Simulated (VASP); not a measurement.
A run of VASP 6.6.1 is set up as follows.

File INCAR:

```
PREC     = Accurate       # precision mode
ENCUT    = 520            # plane-wave cutoff, eV
EDIFF    = 1E-6           # SCF threshold, eV
ISMEAR   = 0              # smearing method
SIGMA    = 0.1            # smearing width, eV
LREAL    = False          # projectors in reciprocal space
LASPH    = True           # aspherical terms in the spheres
NELM     = 100            # most SCF steps
ALGO     = Fast           # electronic algorithm
ISIF     = 2              # what is computed and relaxed
LWAVE    = False          # write WAVECAR
LCHARG   = False          # write CHGCAR
GGA      = PE             # functional
NBANDS   = 44             # bands
```

Contents of KPOINTS:

```
Automatic mesh
0
Gamma
  12 12 8
```

File POSCAR:

```
CoSn
1.0
    5.3247508109      0.0000000000      0.0000000000
   -2.6623754055      4.6113694711      0.0000000000
    0.0000000000      0.0000000000      4.2535822039
Co Sn
3 3
Direct
    0.0000000000      0.5000000000      0.0000000000
    0.5000000000      0.5000000000      0.0000000000
    0.5000000000      0.0000000000      0.0000000000
    0.6666666667      0.3333333333      0.5000000000
    0.3333333333      0.6666666667      0.5000000000
    0.0000000000      0.0000000000      0.0000000000
```

Potentials or basis: VASP PAW PBE potentials, release 64 (Co, Sn_d).

Run with:

```sh
$ cat potpaw_PBE.64/Co/POTCAR potpaw_PBE.64/Sn_d/POTCAR > POTCAR
$ mpirun -np 1 vasp_std > vasp.out
```

(1) What does it give for the band gap on the k mesh?

(2) Predict the pressure.

Results:

(1) zero (an odd number of electrons rules out a gap without spin polarisation).

(2) -2.1 GPa.

Caveat: spin-orbit coupling is left out, which moves the levels of the heavy elements; the run has no spin polarisation.

Cost: the PBE single point behind this (6 atoms in its input) took 4.9 min (wall time) on one MPI rank of AMD EPYC 9R45 (Zen 5). The host was shared with other jobs.
